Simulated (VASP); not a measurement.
# PdPt2 in VASP: single point with PBE

Aim: the single point of PdPt2 with PBE.

All numbers are computed with VASP 6.6.1; they aren't measurements. Logs are shortened: lines on timing, memory, paths and dates and some standing lists are left out, and cuts for length are marked.

### 1 The cell of the first run

The cell holds a sheet with vacuum, 3 atoms: a = 2.694 Å, b = 2.694 Å, c = 30.518 Å, α = 90.00°, β = 90.00°, γ = 90.00°.

The cell was generated, and may not be a known phase.

### 2 Single point, PBE

Contents of INCAR:

```
PREC = Accurate
ENCUT = 400
EDIFF = 1E-6
ISMEAR = 0
SIGMA = 0.1
LREAL = False
LASPH = True
NELM = 120
ALGO = Normal
ISIF = 2
LWAVE = False
LCHARG = False
LDIPOL = True
IDIPOL = 3
DIPOL = 0.5 0.5 0.295
GGA = PE
NBANDS = 22
GGA_COMPAT = False
NELMDL = -8
```

Contents of KPOINTS:

```
Automatic mesh
0
Gamma
  6 6 1
```

Contents of POSCAR:

```
PdPt2
1.0
    2.6938348443      0.0000000000      0.0000000000
    0.0000000000      2.6938348443      0.0000000000
    0.0000000000      0.0000000000     30.5180636800
Pd Pt
1 2
Direct
    0.5000000000      0.5000000000      0.2949073078
    0.0000000000      0.0000000000      0.3609505928
    0.0000000000      0.0000000000      0.2288640228
```

Potentials or basis: VASP PAW PBE potentials, release 64 (Pd, Pt).

Command:

```
$ cat potpaw_PBE.64/Pd/POTCAR potpaw_PBE.64/Pt/POTCAR > POTCAR
$ mpirun -np 1 vasp_std > vasp.out
```

OUTCAR:

```text
PREC = Accurate
   ENCUT = 400
   EDIFF = 1E-6
   ISMEAR = 0
   LREAL = False
   LASPH = True
   NELM = 120
   ISIF = 2
   GGA = PE
   NELMDL = -8

 ion  position               nearest neighbor table
   1  0.500  0.500  0.295-   2 2.77   3 2.77   2 2.77   3 2.77   2 2.77   3 2.77   2 2.77   3 2.77

   2  0.000  0.000  0.361-   1 2.77   1 2.77   1 2.77   1 2.77
   3  0.000  0.000  0.229-   1 2.77   1 2.77   1 2.77   1 2.77

  LATTYP: Found a simple tetragonal cell.
 ALAT       =     2.6938348443
 C/A-ratio  =    11.3288547531

  Lattice vectors:

 A1 = (   2.6938348443,   0.0000000000,   0.0000000000)
 A2 = (   0.0000000000,   2.6938348443,   0.0000000000)
 A3 = (   0.0000000000,   0.0000000000,  30.5180636800)

Analysis of symmetry for initial positions (statically):
=====================================================================
 Subroutine PRICEL returns:
 Original cell was already a primitive cell.

 Routine SETGRP: Setting up the symmetry group for a
 simple tetragonal supercell.

 Subroutine GETGRP returns: Found 16 space group operations
 (whereof  8 operations were pure point group operations)
 out of a pool of 16 trial point group operations.

The static configuration has the point symmetry C_4v.
 The point group associated with its full space group is D_4h.

Analysis of symmetry for dynamics (positions and initial velocities):
=====================================================================
 Subroutine PRICEL returns:
 Original cell was already a primitive cell.

 Routine SETGRP: Setting up the symmetry group for a
 simple tetragonal supercell.

 Subroutine GETGRP returns: Found 16 space group operations
 (whereof  8 operations were pure point group operations)
 out of a pool of 16 trial point group operations.

The dynamic configuration has the point symmetry C_4v.
 The point group associated with its full space group is D_4h.

 Subroutine INISYM returns: Found 16 space group operations
 (whereof  8 operations are pure point group operations),
 and found     1 'primitive' translations

----------------------------------------------------------------------------------------

                                     Primitive cell

  volume of cell :     221.4618

  direct lattice vectors                    reciprocal lattice vectors
     2.693834844  0.000000000  0.000000000     0.371218006  0.000000000  0.000000000
     0.000000000  2.693834844  0.000000000     0.000000000  0.371218006  0.000000000
     0.000000000  0.000000000 30.518063680     0.000000000  0.000000000  0.032767479

  length of vectors
     2.693834844  2.693834844 30.518063680     0.371218006  0.371218006  0.032767479

  position of ions in fractional coordinates (direct lattice)
     0.500000000  0.500000000  0.294907308
[... 76 lines left out ...]
   NELECT =      30.0000    total number of electrons
   NUPDOWN=      -1.0000    fix difference up-down
   EMIN   =  10.00;   EMAX   =-10.00  energy-range for DOS
   EFERMI =   0.00;   METHOD = LEGACY
   ISMEAR =     0;   SIGMA  =   0.10  broadening in eV -4-tet -1-fermi 0-gaus
   EFERMI_NEDOS =   21; number of points for ismear=-14 and -15
   IALGO  =     38    algorithm
   IMIX   =      4    mixing-type and parameters
     AMIX     =   0.40;   BMIX     =  1.00
     AMIX_MAG =   1.60;   BMIX_MAG =  1.00
  volume/ion in A,a.u.               =      73.82       498.17
  Fermi-wavevector in a.u.,A,eV,Ry     =   0.840780  1.588843  9.618104  0.706911
  Thomas-Fermi vector in A             =   1.955217
   LORBIT       =      0    0 simple, 1 ext, 2 COOP (PROOUT), +10 PAW based schemes
   GGA     = PE    functional components
   LHFCALC =     F    Hartree Fock is set to
   AEXX    =    0.0000 exact exchange contribution
   IVDW    =     0    specifies the selected vdW correction
   LEPSILON=     F    determine dielectric tensor
   LRPA    =     F    only Hartree local field effects (RPA)
 non-spin polarized calculation
 Gauss-broadening in eV      SIGMA  =   0.10
  energy-cutoff  :      400.00
  volume of cell :      221.46
 maximum number of plane-waves:      4055
 NGX is ok and might be reduce to    18

 dipolmoment           0.000000      0.000000      0.000001 electrons x Angstroem

 number of electron      30.0000004 magnetization

 dipolmoment           0.000000      0.000000     -0.000000 electrons x Angstroem

 Free energy of the ion-electron system (eV)
  ---------------------------------------------------
  ext. energy  EPLUGINS =         0.00000000
  ---------------------------------------------------
  free energy    TOTEN  =       -15.82150095 eV

  energy without entropy =      -15.77204960  energy(sigma->0) =      -15.79677528

 E-fermi :  -2.4681     XC(G=0):  -3.3560

 val. band max:       -2.4941138225   @ k =   0.5000   0.5000   0.0000
 cond. band min:      -2.4518022515   @ k =   0.3333   0.0000   0.0000
 fundamental gap:      0.0423115710
 Fermi energy:        -2.4681214661

 k-point     1 :       0.0000    0.0000    0.0000
  band No.  band energies     occupation
      1     -10.2124      2.00000
      2      -9.0161      2.00000
      3      -8.1034      2.00000
      4      -7.8728      2.00000
      5      -7.3187      2.00000
      6      -6.2400      2.00000
[... 239 lines left out ...]
     21       7.3017      0.00000
     22       8.5059      0.00000

------------------------ aborting loop because EDIFF is reached ----------------------------------------

 vacuum level on the upper side and lower side of the slab       (xc-potential included)        -0.074        -0.073

  FORCE on cell =-STRESS in cart. coord.  units (eV):
  Direction    XX          YY          ZZ          XY          YZ          ZX
  --------------------------------------------------------------------------------------
  -------------------------------------------------------------------------------------
  Total       -0.1968387     -0.1968387     -0.1094109      0.0000000      0.0000000      0.0000000
  in kB       -1.4240396     -1.4240396     -0.7915391      0.0000000      0.0000000      0.0000000
  external PRESSURE =      -1.2132061 kB  Pullay stress =       0.0000000 kB

 VOLUME and BASIS-vectors are now :
 -----------------------------------------------------------------------------
  energy-cutoff  :      400.00
  volume of cell :      221.46
      direct lattice vectors                 reciprocal lattice vectors
     2.693834844  0.000000000  0.000000000     0.371218006  0.000000000  0.000000000
     0.000000000  2.693834844  0.000000000     0.000000000  0.371218006  0.000000000
     0.000000000  0.000000000 30.518063680     0.000000000  0.000000000  0.032767479

 POSITION                                       TOTAL-FORCE (eV/Angst)
 -----------------------------------------------------------------------------------
      1.34692      1.34692      9.00000         0.000000     -0.000000      0.000000
      0.00000      0.00000     11.01551         0.000000      0.000000     -0.007360
      0.00000      0.00000      6.98449         0.000000     -0.000000      0.007360
 -----------------------------------------------------------------------------------
    total drift:                                0.000000      0.000000     -0.000013

  FREE ENERGIE OF THE ION-ELECTRON SYSTEM (eV)
  ---------------------------------------------------
  free  energy   TOTEN  =       -15.8215009497 eV

  energy  without entropy=      -15.7720496048  energy(sigma->0) =      -15.79677528

 vacuum level on the upper side and lower side of the slab         3.296         3.296
```

Wall time 65 s (1 thread of Intel Xeon 8481C, shared host); peak memory 0.25 GiB.

What came out:

```
Free energy            : -15.8215 eV
Largest force          : 0.007 eV/Å
Band gap on the k mesh : zero (bands 15 and 16 overlap by 1.75 eV)
```

Forces on the atoms (eV/Å):
```
Pd   0.000  0.000  0.000
Pt   0.000  0.000 -0.007
Pt   0.000  0.000  0.007
```

Caveat: the k points lie up to 0.39 Å⁻¹ apart, too coarse for converged energies and pressures of a metal; spin-orbit coupling is left out, which moves the levels of the heavy elements.

The gap in the log of VASP goes by the Fermi energy; the results here count the filled bands.